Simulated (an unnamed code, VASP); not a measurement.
**AlB2P3: VASP beside the unnamed code**

Contents of INCAR:

```
ALGO = Normal ; EDIFF = 1E-7
EDIFFG = -0.01 ; ENCUT = 600
GGA = PE ; IBRION = 2
ISIF = 3 ; ISMEAR = 0
LASPH = True ; LCHARG = False
LREAL = False ; LWAVE = False
NELM = 100 ; NSW = 100
PREC = Accurate ; SIGMA = 0.02
```

The input KPOINTS:

```
k-points
0
Gamma
  12 12 12
```

POSCAR

```
AlB2P3
1.0
   -1.6978036118      1.6978036118      7.5401271665
    1.6978036118     -1.6978036118      7.5401271665
    1.6978036118      1.6978036118     -7.5401271665
Al B P
1 2 3
Direct
    0.5000000000      0.5000000000      0.0000000000
    0.8236041495      0.8236041495      0.0000000000
    0.1763958505      0.1763958505      0.0000000000
    0.6037895207      0.1037895207      0.5000000000
    0.2500000000      0.7500000000      0.5000000000
    0.8962104793      0.3962104793      0.5000000000
```

Input for the unnamed code:

```yaml
crystal:
  lattice:
    - [-1.6978036118, 1.6978036118, 7.5401271665]
    - [1.6978036118, -1.6978036118, 7.5401271665]
    - [1.6978036118, 1.6978036118, -7.5401271665]
  atoms:
    - { symbol: Al, position: [0.5, 0.5, 0.0] }
    - { symbol: B, position: [0.8236041495, 0.8236041495, 0.0] }
    - { symbol: B, position: [0.1763958505, 0.1763958505, 0.0] }
    - { symbol: P, position: [0.6037895207, 0.1037895207, 0.5] }
    - { symbol: P, position: [0.25, 0.75, 0.5] }
    - { symbol: P, position: [0.8962104793, 0.3962104793, 0.5] }
basis:
  ecutwfc: 420
kpoints:
  mp_grid: { grid: [12, 12, 12] }
hamiltonian:
  xc: pbe
scf:
  occupations: { method: gaussian, width: 0.02 }
output:
  forces: true
  stress: true
  eigenvalues: true
relax:
  adjacent_minimum: "off"
  f_tol: 0.01
  max_steps: 80
  cell: { stress_tol: 0.05 }
```

Alike in both runs: task relaxation of cell and atoms; functional PBE; k mesh 12 × 12 × 12; occupations gaussian, width 0.02 eV; no spin polarisation.

|  | VASP | unnamed code |
| --- | --- | --- |
| version | VASP 6.6.1 | unnamed code |
| potentials or method | VASP PAW PBE potentials, release 64 (Al, B, P) | scalar-relativistic, plane waves, PAW |
| plane-wave cutoff (eV) | 600 | 420 |
| valence electrons in the cell | 24 | 24 |

The unnamed code gave:

| Item | Value |
| --- | --- |
| gap on the k mesh at the Fermi level, each at its own relaxed structure (eV) | 0.63 |
| relaxed volume (Å³/atom) | 14.49 |
| relaxed length of the cell vector where the two differ most in proportion (Å) | 7.916 |

**Question.** Estimate VASP's values.

**Answer.** gap on the k mesh at the Fermi level, each at its own relaxed structure (eV): 0.62; relaxed volume (Å³/atom): 14.47; relaxed length of the cell vector where the two differ most in proportion (Å): 7.911.

Time and hardware:

|  | VASP | unnamed code |
| --- | --- | --- |
| wall time | not given | 48 s |
| run on | 1 core | 1 thread |
| processor | Intel Xeon 8259CL | AMD EPYC 9R45 (Zen 5) |
| launch command | `mpirun -np 1 vasp_std > vasp.out` | `dft run input.yaml --threads 1 --pin off --max-ram 2560MiB --backend cpu --events-out ev --progress --plain --runs-dir out` |

Each time is that of a single run on a host shared with other jobs, which can slow it. The unnamed code's time covers its whole relaxation, of 4 steps. The unnamed code was a development build.
